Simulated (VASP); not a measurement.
# TaC6N (P6mm) in VASP: single point with PBE

Aim: the single point of TaC6N with PBE.

Program: VASP 6.6.1. These are calculated values, not measurements. Logs are shortened: lines on timing, memory, paths and dates and some standing lists are left out, and cuts for length are marked.

**1. The cell of the first run**

It takes space group P6mm (No. 183, hexagonal). The conventional cell has a = 4.288 Å, b = 4.288 Å, c = 6.701 Å, α = 90.00°, β = 90.00°, γ = 120.00°. Within 2.3 Å of Ta (site symmetry 6mm) lie 1 N at 1.72 Å. C (site symmetry m) has 3 C at 1.43 Å within 1.9 Å. Within 2.3 Å of N (site symmetry 6mm) lie 1 Ta at 1.72 Å.

**2. Single point, PBE**

The input, INCAR:

```
SYSTEM = TaC6N
PREC     = Accurate       ! precision mode
ENCUT    = 600            ! plane-wave cutoff, eV
EDIFF    = 1E-6           ! SCF threshold, eV
ISMEAR   = 0              ! smearing method
SIGMA    = 0.2            ! smearing width, eV
LREAL    = .FALSE.        ! projectors in reciprocal space
LASPH    = .TRUE.         ! aspherical terms in the spheres
NELM     = 120            ! most SCF steps
ALGO     = Normal         ! electronic algorithm
ISIF     = 2              ! what is computed and relaxed
LWAVE    = .FALSE.        ! write WAVECAR
LCHARG   = .TRUE.         ! write CHGCAR
GGA      = PE             ! functional
LELF     = .TRUE.         ! ELF
LVHAR    = .TRUE.       
NBANDS   = 30             ! bands
GGA_COMPAT= .FALSE.
```

The input, KPOINTS:

```
Automatic mesh
0
G
  4 4 3
  0 0 0
```

The input, POSCAR:

```
TaC6N
1.0
    4.2876309726      0.0000000000      0.0000000000
   -2.1438154863      3.7131973443      0.0000000000
    0.0000000000      0.0000000000      6.7013191670
Ta C N
1 6 1
Direct
    0.0000000000      0.0000000000      0.3137626877
    0.6671378786      0.6671378786     -0.0016075257
    0.0000000000      0.6671378786     -0.0016075257
    0.3328621214      0.0000000000     -0.0016075257
    0.3328621214      0.3328621214     -0.0016075257
    0.0000000000      0.3328621214     -0.0016075257
    0.6671378786      0.0000000000     -0.0016075257
    0.0000000000      0.0000000000      0.5708824668
```

Potentials or basis: VASP PAW PBE potentials, release 64 (Ta_pv, C, N).

The run is started by

```bash
> cat potpaw_PBE.64/Ta_pv/POTCAR potpaw_PBE.64/C/POTCAR potpaw_PBE.64/N/POTCAR > POTCAR
> mpirun -np 1 vasp_std > vasp.out
```

OUTCAR:

```text
SYSTEM = TaC6N
   PREC = Accurate
   ENCUT = 600
   EDIFF = 1E-6
   ISMEAR = 0
   LREAL = .FALSE.
   LASPH = .TRUE.
   NELM = 120
   ISIF = 2
   GGA = PE

 ion  position               nearest neighbor table
   1  0.000  0.000  0.314-   8 1.72   3 2.55   5 2.55   6 2.55   2 2.55   7 2.55   4 2.55
   2  0.667  0.667  0.998-   7 1.43   3 1.43   5 1.43   1 2.55
   3  0.000  0.667  0.998-   4 1.43   2 1.43   6 1.43   1 2.55
   4  0.333  0.000  0.998-   3 1.43   5 1.43   7 1.43   1 2.55
   5  0.333  0.333  0.998-   4 1.43   6 1.43   2 1.43   1 2.55
   6  0.000  0.333  0.998-   7 1.43   5 1.43   3 1.43   1 2.55
   7  0.667  0.000  0.998-   2 1.43   6 1.43   4 1.43   1 2.55
   8  0.000  0.000  0.571-   1 1.72

  LATTYP: Found a hexagonal cell.
 ALAT       =     4.2876309726
 C/A-ratio  =     1.5629421491

  Lattice vectors:

 A1 = (   4.2876309726,   0.0000000000,   0.0000000000)
 A2 = (  -2.1438154863,   3.7131973443,   0.0000000000)
 A3 = (   0.0000000000,   0.0000000000,   6.7013191670)

Analysis of symmetry for initial positions (statically):
=====================================================================
 Subroutine PRICEL returns:
 Original cell was already a primitive cell.

 Routine SETGRP: Setting up the symmetry group for a
 hexagonal supercell.

 Subroutine GETGRP returns: Found 12 space group operations
 (whereof 12 operations were pure point group operations)
 out of a pool of 24 trial point group operations.

The static configuration has the point symmetry C_6v.

Analysis of symmetry for dynamics (positions and initial velocities):
=====================================================================
 Subroutine PRICEL returns:
 Original cell was already a primitive cell.

 Routine SETGRP: Setting up the symmetry group for a
 hexagonal supercell.

 Subroutine GETGRP returns: Found 12 space group operations
 (whereof 12 operations were pure point group operations)
 out of a pool of 24 trial point group operations.

The dynamic configuration has the point symmetry C_6v.

 Subroutine INISYM returns: Found 12 space group operations
 (whereof 12 operations are pure point group operations),
 and found     1 'primitive' translations

----------------------------------------------------------------------------------------

                                     Primitive cell

  volume of cell :     106.6905

  direct lattice vectors                    reciprocal lattice vectors
     4.287630973  0.000000000  0.000000000     0.233229027  0.134654842  0.000000000
    -2.143815486  3.713197344  0.000000000     0.000000000  0.269309683  0.000000000
     0.000000000  0.000000000  6.701319167     0.000000000  0.000000000  0.149224350

  length of vectors
     4.287630973  4.287630973  6.701319167     0.269309683  0.269309683  0.149224350

  position of ions in fractional coordinates (direct lattice)
     0.000000000  0.000000000  0.313762688
     0.667137879  0.667137879  0.998392474
     0.000000000  0.667137879  0.998392474
     0.332862121  0.000000000  0.998392474
     0.332862121  0.332862121  0.998392474
     0.000000000  0.332862121  0.998392474
     0.667137879  0.000000000  0.998392474
     0.000000000  0.000000000  0.570882467

  ion indices of the primitive-cell ions
   primitive index   ion index
                 1           1
                 2           2
                 3           3
                 4           4
                 5           5
                 6           6
                 7           7
                 8           8

----------------------------------------------------------------------------------------

 KPOINTS: Automatic mesh

Automatic generation of k-mesh.
 Grid dimensions read from file:
 generate k-points for:    4    4    3

 Generating k-lattice:

  Cartesian coordinates                     Fractional coordinates (reciprocal lattice)
     0.058307257  0.033663710  0.000000000     0.250000000  0.000000000  0.000000000
     0.000000000  0.067327421  0.000000000     0.000000000  0.250000000  0.000000000
     0.000000000  0.000000000  0.049741450     0.000000000  0.000000000  0.333333333

  Length of vectors
     0.067327421  0.067327421  0.049741450

  Shift w.r.t. Gamma in fractional coordinates (k-lattice)
     0.000000000  0.000000000  0.000000000

 Subroutine IBZKPT returns following result:
 ===========================================

 Found      8 irreducible k-points:

 Following reciprocal coordinates:
            Coordinates               Weight
  0.000000  0.000000  0.000000      1.000000
  0.250000  0.000000  0.000000      6.000000
  0.500000  0.000000  0.000000      3.000000
  0.250000  0.250000  0.000000      6.000000
  0.000000  0.000000  0.333333      2.000000
  0.250000  0.000000  0.333333     12.000000
  0.500000  0.000000  0.333333      6.000000
  0.250000  0.250000  0.333333     12.000000
   k-points           NKPTS =      8   k-points in BZ     NKDIM =      8   number of bands    NBANDS=     30
   number of dos      NEDOS =    301   number of ions     NIONS =      8
   total plane-waves  NPLWV =  69984
   dimension x,y,z NGX =    36 NGY =   36 NGZ =   54
   dimension x,y,z NGXF=    72 NGYF=   72 NGZF=  108
   ions per type =               1   6   1
   NGX,Y,Z   is equivalent  to a cutoff of  13.96, 13.96, 13.40 a.u.
   NGXF,Y,Z  is equivalent  to a cutoff of  27.92, 27.92, 26.79 a.u.
 SYSTEM =  TaC6N
   PREC   = accura    normal or accurate (medium, high low for compatibility)
   ISTART =      0    job   : 0-new  1-cont  2-samecut
   ICHARG =      2    charge: 1-file 2-atom 10-const
   ISPIN  =      1    spin polarized calculation?
   LNONCOLLINEAR =      F non collinear calculations
   LSORBIT =      F    spin-orbit coupling
   LASPH  =      T    aspherical Exc in radial PAW
   ENCUT  =  600.0 eV  44.10 Ry    6.64 a.u.   8.56  8.56 13.38*2*pi/ulx,y,z
   NELM   =    120;   NELMIN=  2; NELMDL= -5     # of ELM steps
   EDIFF  = 0.1E-05   stopping-criterion for ELM
   LREAL  =      F    real-space projection
   EDIFFG = 0.1E-04   stopping-criterion for IOM
   NSW    =      0    number of steps for IOM
   IBRION =     -1    ionic relax: 0-MD 1-quasi-New 2-CG
   NFREE  =      0    steps in history (QN), initial steepest desc. (CG)
   ISIF   =      2    stress and relaxation
   ISYM   =      2    0-nonsym 1-usesym 2-fastsym
   POTIM  = 0.5000    time-step for ionic-motion
   TEBEG  =    0.0;   TEEND  =   0.0 temperature during run
   PSTRESS=    0.0 pullay stress
   NELECT =      40.0000    total number of electrons
   NUPDOWN=      -1.0000    fix difference up-down
   EMIN   =  10.00;   EMAX   =-10.00  energy-range for DOS
   EFERMI =   0.00;   METHOD = LEGACY
   ISMEAR =     0;   SIGMA  =   0.20  broadening in eV -4-tet -1-fermi 0-gaus
   EFERMI_NEDOS =   21; number of points for ismear=-14 and -15
   IALGO  =     38    algorithm
   IMIX   =      4    mixing-type and parameters
     AMIX     =   0.40;   BMIX     =  1.00
     AMIX_MAG =   1.60;   BMIX_MAG =  1.00
  volume/ion in A,a.u.               =      13.34        90.00
  Fermi-wavevector in a.u.,A,eV,Ry     =   1.180464  2.230754 18.959669  1.393496
  Thomas-Fermi vector in A             =   2.316756
   LORBIT       =      0    0 simple, 1 ext, 2 COOP (PROOUT), +10 PAW based schemes
   GGA     = PE    functional components
   LHFCALC =     F    Hartree Fock is set to
   AEXX    =    0.0000 exact exchange contribution
   IVDW    =     0    specifies the selected vdW correction
   LEPSILON=     F    determine dielectric tensor
   LRPA    =     F    only Hartree local field effects (RPA)
 non-spin polarized calculation
 Gauss-broadening in eV      SIGMA  =   0.20
  energy-cutoff  :      600.00
  volume of cell :      106.69
 maximum number of plane-waves:      3581
 NGX is ok and might be reduce to    36

 number of electron      39.9999997 magnetization

 Free energy of the ion-electron system (eV)
  ---------------------------------------------------
  ext. energy  EPLUGINS =         0.00000000
  ---------------------------------------------------
  free energy    TOTEN  =       -70.63758120 eV

  energy without entropy =      -70.58426686  energy(sigma->0) =      -70.61092403

 E-fermi :   2.4073     XC(G=0):  -9.1906

 val. band max:        2.2767746133   @ k =   0.2500   0.0000   0.3333
 cond. band min:       2.5038825292   @ k =   0.2500   0.0000   0.0000
 fundamental gap:      0.2271079159
 Fermi energy:         2.4072819815

 k-point     1 :       0.0000    0.0000    0.0000
  band No.  band energies     occupation
      1     -32.4935      2.00000
      2     -32.4935      2.00000
      3     -32.2957      2.00000
      4     -17.8260      2.00000
      5     -11.1131      2.00000
      6     -11.1131      2.00000
[... 22 lines left out ...]
     29       9.9775      0.00000
     30      10.0967      0.00000

 k-point     2 :       0.2500    0.0000    0.0000
  band No.  band energies     occupation
      1     -32.4995      2.00000
      2     -32.4951      2.00000
      3     -32.2946      2.00000
      4     -17.3415      2.00000
      5     -13.5897      2.00000
      6     -12.2270      2.00000
[... 22 lines left out ...]
     29      10.3683      0.00000
     30      10.9419      0.00000

 k-point     3 :       0.5000    0.0000    0.0000
  band No.  band energies     occupation
      1     -32.5054      2.00000
      2     -32.4967      2.00000
      3     -32.2934      2.00000
      4     -15.9980      2.00000
      5     -15.8031      2.00000
      6     -12.6465      2.00000
[... 154 lines left out ...]
     29       8.9062      0.00000
     30      10.6515      0.00000

 k-point     8 :       0.2500    0.2500    0.3333
  band No.  band energies     occupation
      1     -32.5032      2.00000
      2     -32.4988      2.00000
      3     -32.2934      2.00000
      4     -16.3795      2.00000
      5     -14.5691      2.00000
      6     -14.4005      2.00000
[... 22 lines left out ...]
     29       8.9570      0.00000
     30       9.5189      0.00000

------------------------ aborting loop because EDIFF is reached ----------------------------------------

  FORCE on cell =-STRESS in cart. coord.  units (eV):
  Direction    XX          YY          ZZ          XY          YZ          ZX
  --------------------------------------------------------------------------------------
  -------------------------------------------------------------------------------------
  Total        0.0633969      0.0633969      0.7596917     -0.0000000      0.0000000      0.0000000
  in kB        0.9520354      0.9520354     11.4083344     -0.0000000      0.0000000      0.0000000
  external PRESSURE =       4.4374684 kB  Pullay stress =       0.0000000 kB

 VOLUME and BASIS-vectors are now :
 -----------------------------------------------------------------------------
  energy-cutoff  :      600.00
  volume of cell :      106.69
      direct lattice vectors                 reciprocal lattice vectors
     4.287630973  0.000000000  0.000000000     0.233229027  0.134654842  0.000000000
    -2.143815486  3.713197344  0.000000000     0.000000000  0.269309683  0.000000000
     0.000000000  0.000000000  6.701319167     0.000000000  0.000000000  0.149224350

 POSITION                                       TOTAL-FORCE (eV/Angst)
 -----------------------------------------------------------------------------------
      0.00000      0.00000      2.10262        -0.000000      0.000000     -0.351255
      1.43022      2.47721      6.69055        -0.007793     -0.013498     -0.007455
     -1.43022      2.47721      6.69055         0.007793     -0.013498     -0.007455
      1.42719      0.00000      6.69055         0.015586      0.000000     -0.007455
      0.71359      1.23598      6.69055         0.007793      0.013498     -0.007455
     -0.71359      1.23598      6.69055        -0.007793      0.013498     -0.007455
      2.86044      0.00000      6.69055        -0.015586      0.000000     -0.007455
      0.00000      0.00000      3.82567        -0.000000      0.000000      0.395987
 -----------------------------------------------------------------------------------
    total drift:                               -0.000000     -0.000000      0.000372

  FREE ENERGIE OF THE ION-ELECTRON SYSTEM (eV)
  ---------------------------------------------------
  free  energy   TOTEN  =       -70.6375812012 eV

  energy  without entropy=      -70.5842668627  energy(sigma->0) =      -70.61092403
```

Wall time 39 s (1 thread of Intel Xeon (Emerald Rapids), shared host); peak memory 0.25 GiB.

Results:

```
Free energy            : -70.6376 eV
Pressure               : 0.4 GPa
Largest force          : 0.396 eV/Å
Band gap on the k mesh : zero (bands 20 and 21 overlap by 0.95 eV)
```

Forces in eV/Å, atoms in the order of the input:
```
Ta   0.000  0.000 -0.351
C   -0.008 -0.013 -0.007
C    0.008 -0.013 -0.007
C    0.016  0.000 -0.007
C    0.008  0.013 -0.007
C   -0.008  0.013 -0.007
C   -0.016  0.000 -0.007
N    0.000  0.000  0.396
```

Stress tensor (GPa, compression positive):
```
0.10 0.00 0.00
0.00 0.10 0.00
0.00 0.00 1.14
```

Caveat: the k points lie up to 0.42 Å⁻¹ apart, too coarse for converged energies and pressures of a metal; spin-orbit coupling is left out, which moves the levels of the heavy elements; this functional lacks dispersion, which binds layers or chains, so the pressure and a relaxed spacing across them are unreliable.

The gap in the log of VASP goes by the Fermi energy; the results here count the filled bands.